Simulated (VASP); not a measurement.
Set up this calculation in VASP 6.6.1, as the native input.

```
Task                   : single point
Functional             : PBE
Potentials or basis    : VASP PAW PBE potentials, release 64 (Al, Mo_sv, W_sv)
Cutoff                 : 500 eV
k mesh                 : 5 × 5 × 2
Occupations            : gaussian, width 0.2 eV
Spin                   : no spin polarisation
Dipole correction      : no
Further INCAR settings : ALGO = Normal; EDIFF = 1e-06; NBANDS = 38
```

The structure of AlMoW3 lies in POSCAR:

```
AlMoW3
1.0
    2.2620540021     -2.2624713510      0.0000000000
    2.2620540021      2.2624713510      0.0000000000
    0.0000000000      0.0000000000      9.9479332642
Al Mo W
1 1 3
Direct
    0.0000000000      0.0000000000      0.0000000000
    0.5000000000      0.5000000000      0.0000000000
    0.5000000000      0.5000000000      0.7495948563
    0.5000000000      0.5000000000      0.2504051437
    0.5000000000      0.5000000000      0.5000000000
```

The cell was generated, and may not be a known phase.

The input as run:

INCAR

```
SYSTEM = AlMoW3
PREC = Accurate ; ENCUT = 500
EDIFF = 1E-6 ; ISMEAR = 0
SIGMA = 0.2 ; LREAL = .False.
LASPH = .True. ; NELM = 120
ALGO = Normal ; ISIF = 2
LWAVE = .False. ; LCHARG = .True.
GGA = PE ; LELF = .True.
LVHAR = .True. ; NBANDS = 38
GGA_COMPAT = .False.
```

KPOINTS

```
Automatic mesh
0
Gamma
  5 5 2
  0 0 0
```

Potentials or basis: VASP PAW PBE potentials, release 64 (Al, Mo_sv, W_sv).

Command:

```bash
$ cat potpaw_PBE.64/Al/POTCAR potpaw_PBE.64/Mo_sv/POTCAR potpaw_PBE.64/W_sv/POTCAR > POTCAR
$ mpirun -np 1 vasp_std > vasp.out
```

It gave:

The pressure is 0.5 GPa. The largest force is 0.041 eV/Å. The band gap on the k mesh is zero (an odd number of electrons rules out a gap without spin polarisation).

Caveat: the k points lie up to 0.39 Å⁻¹ apart, too coarse for converged energies and pressures of a metal; spin-orbit coupling is left out, which moves the levels of the heavy elements.

Run time: 60 s on 1 thread of Intel Xeon 8481C, with other jobs on the host, peak memory 0.23 GiB.
